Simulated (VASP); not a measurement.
# GaP in VASP: further runs

Runs on GaP. Level: PBE+D3(BJ). Tasks: single point.

Everything below comes from runs of VASP 6.6.1. Logs are shortened: lines on timing, memory, paths and dates and some standing lists are left out, and cuts for length are marked.

### Step 1. The cell of the first run

The cell holds a slab with vacuum, 4 atoms: a = 3.881 Å, b = 3.881 Å, c = 18.291 Å, α = 90.00°, β = 90.00°, γ = 120.00°.

### Step 2. Single point, PBE+D3(BJ)

INCAR reads:

```
  PREC = Accurate
  ENCUT = 400
  EDIFF = 1E-6
  ISMEAR = 0
  SIGMA = 0.05
  LREAL = False
  LASPH = True
  NELM = 120
  ALGO = Normal
  ISIF = 2
  LWAVE = False
  LCHARG = False
  LDIPOL = True
  IDIPOL = 3
  DIPOL = 0.5 0.5 0.359
  GGA = PE
  IVDW = 12
  NBANDS = 26
  GGA_COMPAT = False
  NELMDL = -8
```

KPOINTS reads:

```
regular mesh
0
Gamma
  9 9 1
```

POSCAR reads:

```
GaP
1.0
    3.8810979877      0.0000000000      0.0000000000
   -1.9405489939      3.3611294519      0.0000000000
    0.0000000000      0.0000000000     18.2908083458
Ga P
2 2
Direct
    0.3333333333      0.6666666667      0.2676428554
    1.0000000000      0.0000000000      0.4729593237
    0.6666666667      0.3333333333      0.2460252119
    0.6666666667      0.3333333333      0.4513416803
```

Potentials or basis: VASP PAW PBE potentials, release 64 (Ga_d, P).

Started as:

```sh
$ cat potpaw_PBE.64/Ga_d/POTCAR potpaw_PBE.64/P/POTCAR > POTCAR
$ mpirun -np 1 vasp_std > vasp.out
```

OUTCAR:

```text
PREC = Accurate
   ENCUT = 400
   EDIFF = 1E-6
   ISMEAR = 0
   LREAL = False
   LASPH = True
   NELM = 120
   ISIF = 2
   GGA = PE
   IVDW = 12
   NELMDL = -8
 IVDW          = 12

 ion  position               nearest neighbor table
   1  0.333  0.667  0.268-   3 2.28   3 2.28   3 2.28
   2  0.000  0.000  0.473-   4 2.28   4 2.28   4 2.28
   3  0.667  0.333  0.246-   1 2.28   1 2.28   1 2.28
   4  0.667  0.333  0.451-   2 2.28   2 2.28   2 2.28

  LATTYP: Found a hexagonal cell.
 ALAT       =     3.8810979877
 C/A-ratio  =     4.7127922057

  Lattice vectors:

 A1 = (   3.8810979877,   0.0000000000,   0.0000000000)
 A2 = (  -1.9405489939,   3.3611294519,   0.0000000000)
 A3 = (   0.0000000000,   0.0000000000,  18.2908083458)

Analysis of symmetry for initial positions (statically):
=====================================================================
 Subroutine PRICEL returns:
 Original cell was already a primitive cell.

 Routine SETGRP: Setting up the symmetry group for a
 hexagonal supercell.

 Subroutine GETGRP returns: Found  6 space group operations
 (whereof  6 operations were pure point group operations)
 out of a pool of 24 trial point group operations.

The static configuration has the point symmetry C_3v.

Analysis of symmetry for dynamics (positions and initial velocities):
=====================================================================
 Subroutine PRICEL returns:
 Original cell was already a primitive cell.

 Routine SETGRP: Setting up the symmetry group for a
 hexagonal supercell.

 Subroutine GETGRP returns: Found  6 space group operations
 (whereof  6 operations were pure point group operations)
 out of a pool of 24 trial point group operations.

The dynamic configuration has the point symmetry C_3v.

 Subroutine INISYM returns: Found  6 space group operations
 (whereof  6 operations are pure point group operations),
 and found     1 'primitive' translations

----------------------------------------------------------------------------------------

                                     Primitive cell

  volume of cell :     238.6013

  direct lattice vectors                    reciprocal lattice vectors
     3.881097988  0.000000000  0.000000000     0.257659045  0.148759519  0.000000000
    -1.940548994  3.361129452  0.000000000     0.000000000  0.297519038  0.000000000
     0.000000000  0.000000000 18.290808346     0.000000000  0.000000000  0.054672269

  length of vectors
     3.881097988  3.881097988 18.290808346     0.297519038  0.297519038  0.054672269

  position of ions in fractional coordinates (direct lattice)
     0.333333333  0.666666667  0.267642855
     0.000000000  0.000000000  0.472959324
     0.666666667  0.333333333  0.246025212
     0.666666667  0.333333333  0.451341680

  ion indices of the primitive-cell ions
   primitive index   ion index
                 1           1
                 2           2
                 3           3
                 4           4

----------------------------------------------------------------------------------------

 KPOINTS: regular mesh

Automatic generation of k-mesh.
 Grid dimensions read from file:
 generate k-points for:    9    9    1

 Generating k-lattice:

  Cartesian coordinates                     Fractional coordinates (reciprocal lattice)
     0.028628783  0.016528835  0.000000000     0.111111111  0.000000000  0.000000000
     0.000000000  0.033057671  0.000000000     0.000000000  0.111111111  0.000000000
     0.000000000  0.000000000  0.054672269     0.000000000  0.000000000  1.000000000

  Length of vectors
     0.033057671  0.033057671  0.054672269

  Shift w.r.t. Gamma in fractional coordinates (k-lattice)
     0.000000000  0.000000000  0.000000000

 Subroutine IBZKPT returns following result:
 ===========================================

 Found     12 irreducible k-points:

 Following reciprocal coordinates:
            Coordinates               Weight
  0.000000  0.000000  0.000000      1.000000
  0.111111 -0.000000  0.000000      6.000000
  0.222222  0.000000  0.000000      6.000000
  0.333333 -0.000000  0.000000      6.000000
  0.444444  0.000000  0.000000      6.000000
  0.111111  0.111111  0.000000      6.000000
  0.222222  0.111111  0.000000     12.000000
  0.333333  0.111111  0.000000     12.000000
  0.444444  0.111111  0.000000      6.000000
  0.222222  0.222222  0.000000      6.000000
  0.333333  0.222222  0.000000     12.000000
  0.333333  0.333333  0.000000      2.000000
   k-points           NKPTS =     12   k-points in BZ     NKDIM =     12   number of bands    NBANDS=     26
   number of dos      NEDOS =    301   number of ions     NIONS =      4
   total plane-waves  NPLWV =  94080
   dimension x,y,z NGX =    28 NGY =   28 NGZ =  120
   dimension x,y,z NGXF=    56 NGYF=   56 NGZF=  240
   ions per type =               2   2
   NGX,Y,Z   is equivalent  to a cutoff of  11.99, 11.99, 10.91 a.u.
   NGXF,Y,Z  is equivalent  to a cutoff of  23.99, 23.99, 21.81 a.u.
 SYSTEM =  unknown system
   PREC   = accura    normal or accurate (medium, high low for compatibility)
   ISTART =      0    job   : 0-new  1-cont  2-samecut
   ICHARG =      2    charge: 1-file 2-atom 10-const
   ISPIN  =      1    spin polarized calculation?
   LNONCOLLINEAR =      F non collinear calculations
   LSORBIT =      F    spin-orbit coupling
   LASPH  =      T    aspherical Exc in radial PAW
   ENCUT  =  400.0 eV  29.40 Ry    5.42 a.u.   6.33  6.33 29.83*2*pi/ulx,y,z
   NELM   =    120;   NELMIN=  2; NELMDL= -8     # of ELM steps
   EDIFF  = 0.1E-05   stopping-criterion for ELM
   LREAL  =      F    real-space projection
   EDIFFG = 0.1E-04   stopping-criterion for IOM
   NSW    =      0    number of steps for IOM
   IBRION =     -1    ionic relax: 0-MD 1-quasi-New 2-CG
   NFREE  =      0    steps in history (QN), initial steepest desc. (CG)
   ISIF   =      2    stress and relaxation
   ISYM   =      2    0-nonsym 1-usesym 2-fastsym
   POTIM  = 0.5000    time-step for ionic-motion
   TEBEG  =    0.0;   TEEND  =   0.0 temperature during run
   PSTRESS=    0.0 pullay stress
   NELECT =      36.0000    total number of electrons
   NUPDOWN=      -1.0000    fix difference up-down
   EMIN   =  10.00;   EMAX   =-10.00  energy-range for DOS
   EFERMI =   0.00;   METHOD = LEGACY
   ISMEAR =     0;   SIGMA  =   0.05  broadening in eV -4-tet -1-fermi 0-gaus
   EFERMI_NEDOS =   21; number of points for ismear=-14 and -15
   IALGO  =     38    algorithm
   IMIX   =      4    mixing-type and parameters
     AMIX     =   0.40;   BMIX     =  1.00
     AMIX_MAG =   1.60;   BMIX_MAG =  1.00
  volume/ion in A,a.u.               =      59.65       402.54
  Fermi-wavevector in a.u.,A,eV,Ry     =   0.871535  1.646962 10.334618  0.759573
  Thomas-Fermi vector in A             =   1.990656
   LORBIT       =      0    0 simple, 1 ext, 2 COOP (PROOUT), +10 PAW based schemes
   GGA     = PE    functional components
   LHFCALC =     F    Hartree Fock is set to
   AEXX    =    0.0000 exact exchange contribution
   IVDW    =    12    specifies the selected vdW correction
   LEPSILON=     F    determine dielectric tensor
   LRPA    =     F    only Hartree local field effects (RPA)
 non-spin polarized calculation
 Gauss-broadening in eV      SIGMA  =   0.05
  energy-cutoff  :      400.00
  volume of cell :      238.60
 maximum number of plane-waves:      4367
 NGX is ok and might be reduce to    28
   NGX = 13   NGY = 13   NGZ = 59

 number of electron      36.0000015 magnetization

 dipolmoment           0.000000      0.000000     -0.093157 electrons x Angstroem

 Free energy of the ion-electron system (eV)
  ---------------------------------------------------
  ext. energy  EPLUGINS =         0.00000000
  ---------------------------------------------------
  free energy    TOTEN  =       -16.37929776 eV

  energy without entropy =      -16.37929776  energy(sigma->0) =      -16.37929776

 E-fermi :  -1.1887     XC(G=0):  -4.2089

 val. band max:       -1.4744952953   @ k =   0.3333   0.3333   0.0000
 cond. band min:      -0.7112882600   @ k =   0.0000   0.0000   0.0000
 fundamental gap:      0.7632070353
 Fermi energy:        -1.1887490267

 k-point     1 :       0.0000    0.0000    0.0000
  band No.  band energies     occupation
      1     -16.9401      2.00000
      2     -16.8124      2.00000
      3     -16.8124      2.00000
      4     -16.7488      2.00000
      5     -16.7488      2.00000
      6     -16.4001      2.00000
[... 18 lines left out ...]
     25       3.0323      0.00000
     26       3.0323      0.00000

 k-point     2 :       0.1111   -0.0000    0.0000
  band No.  band energies     occupation
      1     -16.9338      2.00000
      2     -16.8155      2.00000
      3     -16.8079      2.00000
      4     -16.7508      2.00000
      5     -16.7472      2.00000
      6     -16.3934      2.00000
[... 18 lines left out ...]
     25       3.1976      0.00000
     26       3.4153      0.00000

 k-point     3 :       0.2222    0.0000    0.0000
  band No.  band energies     occupation
      1     -16.9208      2.00000
      2     -16.8212      2.00000
      3     -16.7983      2.00000
      4     -16.7557      2.00000
      5     -16.7413      2.00000
      6     -16.3790      2.00000
[... 224 lines left out ...]
 k-point    11 :       0.3333    0.2222    0.0000
  band No.  band energies     occupation
      1     -16.8929      2.00000
      2     -16.8296      2.00000
      3     -16.7907      2.00000
      4     -16.7605      2.00000
      5     -16.7292      2.00000
      6     -16.3455      2.00000
[... 18 lines left out ...]
     25       4.8560      0.00000
     26       5.3313      0.00000

 k-point    12 :       0.3333    0.3333    0.0000
  band No.  band energies     occupation
      1     -16.8849      2.00000
      2     -16.8329      2.00000
      3     -16.7916      2.00000
      4     -16.7591      2.00000
      5     -16.7317      2.00000
      6     -16.3361      2.00000
[... 18 lines left out ...]
     25       5.4451      0.00000
     26       5.5011      0.00000

------------------------ aborting loop because EDIFF is reached ----------------------------------------

 vacuum level on the upper side and lower side of the slab       (xc-potential included)        -0.633         0.479

 Edisp (eV)   -0.75024

 E8    (eV) :    -0.3300

  FORCE on cell =-STRESS in cart. coord.  units (eV):
  Direction    XX          YY          ZZ          XY          YZ          ZX
  --------------------------------------------------------------------------------------
  -------------------------------------------------------------------------------------
  Total      -0.43839    -0.43839     0.85471     0.00000     0.00000    -0.00000
  in kB      -2.94371    -2.94371     5.73925     0.00000     0.00000    -0.00000
  external pressure =       -0.05 kB  Pullay stress =        0.00 kB

 VOLUME and BASIS-vectors are now :
 -----------------------------------------------------------------------------
  energy-cutoff  :      400.00
  volume of cell :      238.60
      direct lattice vectors                 reciprocal lattice vectors
     3.881097988  0.000000000  0.000000000     0.257659045  0.148759519  0.000000000
    -1.940548994  3.361129452  0.000000000     0.000000000  0.297519038  0.000000000
     0.000000000  0.000000000 18.290808346     0.000000000  0.000000000  0.054672269

 POSITION                                       TOTAL-FORCE (eV/Angst)
 -----------------------------------------------------------------------------------
     -0.00000      2.24075      4.89540        -0.000000     -0.000000     -0.032745
      0.00000      0.00000      8.65081         0.000000      0.000000      0.169115
      1.94055      1.12038      4.50000         0.000000     -0.000000     -0.212152
      1.94055      1.12038      8.25540         0.000000      0.000000      0.075782
 -----------------------------------------------------------------------------------
    total drift:                               -0.000004      0.000000     -0.000897

  FREE ENERGIE OF THE ION-ELECTRON SYSTEM (eV)
  ---------------------------------------------------
  free  energy   TOTEN  =       -17.1295397246 eV

  energy  without entropy=      -17.1295397246  energy(sigma->0) =      -17.12953972

 vacuum level on the upper side and lower side of the slab         2.659         3.900
```

Run time: 1.8 min. Hardware: 1 thread of Intel Xeon 6975P-C (Granite Rapids), shared host; peak memory 0.3 GiB.

Results:

```
Free energy                : -17.1295 eV
Largest force              : 0.212 eV/Å
Band gap on the k mesh     : 0.76 eV, indirect (least direct gap 1.15 eV)
Dispersion energy per atom : -0.188 eV
```

Forces on the atoms (eV/Å):
```
Ga   0.000  0.000 -0.033
Ga   0.000  0.000  0.169
P    0.000  0.000 -0.212
P    0.000  0.000  0.076
```

Levels at points of the mesh, in eV from the valence-band top:
| k point | band 16 | band 17 | band 18 | band 19 | band 20 | band 21 |
| --- | --- | --- | --- | --- | --- | --- |
| (0.00, 0.00, 0.00) | -1.42 | -0.82 | -0.82 | 0.76 | 1.42 | 2.97 |

### Step 3. Single point, PBE+D3(BJ)

INCAR reads:

```
SYSTEM = GaP
PREC = Accurate
ENCUT = 400
EDIFF = 1E-6
ISMEAR = 0
SIGMA = 0.05
LREAL = .FALSE.
LASPH = .TRUE.
NELM = 120
ALGO = Normal
ISIF = 2
LWAVE = .FALSE.
LCHARG = .FALSE.
LDIPOL = .TRUE.
IDIPOL = 3
DIPOL = 0.5 0.5 0.374
GGA = PE
IVDW = 12
NBANDS = 26
GGA_COMPAT = .FALSE.
NELMDL = -8
```

KPOINTS reads:

```
Automatic mesh
0
G
  9 9 1
  0 0 0
```

POSCAR reads:

```
GaP
1.0
    3.8810979877      0.0000000000      0.0000000000
   -1.9405489939      3.3611294519      0.0000000000
    0.0000000000      0.0000000000     18.2908083458
Ga P
2 2
Direct
    0.3333333333      0.6666666667      0.2676428554
    1.0000000000      0.0000000000      0.5013889038
    0.6666666667      0.3333333333      0.2460252119
    0.6666666667      0.3333333333      0.4797712604
```

Potentials or basis: VASP PAW PBE potentials, release 64 (Ga_d, P).

Started as:

```sh
$ cat potpaw_PBE.64/Ga_d/POTCAR potpaw_PBE.64/P/POTCAR > POTCAR
$ mpirun -np 1 vasp_std > vasp.out
```

It took 1.9 min on 1 thread of Intel Xeon 6975P-C (Granite Rapids), shared host; peak memory 0.3 GiB.

Results (log left out):

```
Free energy                : -17.1756 eV
Largest force              : 0.041 eV/Å
Band gap on the k mesh     : 0.94 eV, indirect (least direct gap 1.33 eV)
Dispersion energy per atom : -0.171 eV
```

Forces on the atoms (eV/Å):
```
Ga   0.000  0.000  0.041
Ga   0.000  0.000  0.025
P    0.000  0.000 -0.029
P    0.000  0.000 -0.037
```

Levels at points of the mesh, in eV from the valence-band top:
```tsv
k point	band 14	band 15	band 16	band 17	band 18	band 19	band 20	band 21	band 22	band 23
(0.00, 0.00, 0.00)	-2.22	-1.25	-1.25	-0.54	-0.54	0.94	1.67	3.01	4.05	4.05
```
